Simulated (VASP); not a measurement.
Input of a VASP 6.6.1 run:

Contents of POSCAR:

```
GaAs
1.0
    0.0000000000      2.8224809141      2.8224809141
    2.8224809141      0.0000000000      2.8224809141
    2.8224809141      2.8224809141      0.0000000000
Ga As
1 1
Direct
    0.0000000000      0.0000000000      0.0000000000
    0.2500000000      0.2500000000      0.2500000000
```

INCAR.step1

```
PREC     = Accurate       # precision mode
ENCUT    = 550            # plane-wave cutoff, eV
ISMEAR   = 0              # smearing method
SIGMA    = 0.02           # smearing width, eV
LREAL    = F              # projectors in reciprocal space
LASPH    = T              # aspherical terms in the spheres
NELM     = 120            # most SCF steps
NBANDS   = 16             # bands
GGA      = PE             # functional
ALGO     = Normal         # electronic algorithm
EDIFF    = 1E-5           # SCF threshold, eV
LWAVE    = T              # write WAVECAR
LCHARG   = F              # write CHGCAR
GGA_COMPAT= F
```

INCAR.step2

```
PREC     = Accurate       # precision mode
ENCUT    = 550            # plane-wave cutoff, eV
EDIFF    = 1E-6           # SCF threshold, eV
ISMEAR   = 0              # smearing method
SIGMA    = 0.02           # smearing width, eV
LREAL    = F              # projectors in reciprocal space
LASPH    = T              # aspherical terms in the spheres
NELM     = 120            # most SCF steps
ALGO     = Normal         # electronic algorithm
ISIF     = 2              # what is computed and relaxed
LWAVE    = F              # write WAVECAR
LCHARG   = F              # write CHGCAR
METAGGA  = R2SCAN         # meta-GGA
LMIXTAU  = T            
LUSE_VDW = T            
IVDW_NL  = 2            
BPARAM   = 11.95        
CPARAM   = 0.0093       
NBANDS   = 16             # bands
ISTART   = 1            
GGA_COMPAT= F
```

KPOINTS

```
regular mesh
0
Gamma
  8 8 8
```

Potentials or basis: VASP PAW PBE potentials, release 64 (Ga_d, As).

Launch:

```bash
$ cat potpaw_PBE.64/Ga_d/POTCAR potpaw_PBE.64/As/POTCAR > POTCAR
$ cp INCAR.step1 INCAR
$ mpirun -np 1 vasp_std > vasp.out
$ cp INCAR.step2 INCAR
$ mpirun -np 1 vasp_std > vasp.out
```

**Question.** Predict the band gap on the k mesh.

**Answer.** 1.02 eV.

**Question.** Estimate the pressure.

**Answer.** 0.2 GPa.

Caveat: the PAW data sets were made with another functional, which shifts forces and pressure a little. A k mesh can miss the band edges.

Run time: the VASP run behind this (2 atoms in its input) took 77 s on one MPI rank of Intel Xeon 8481C. The host was shared with other jobs.
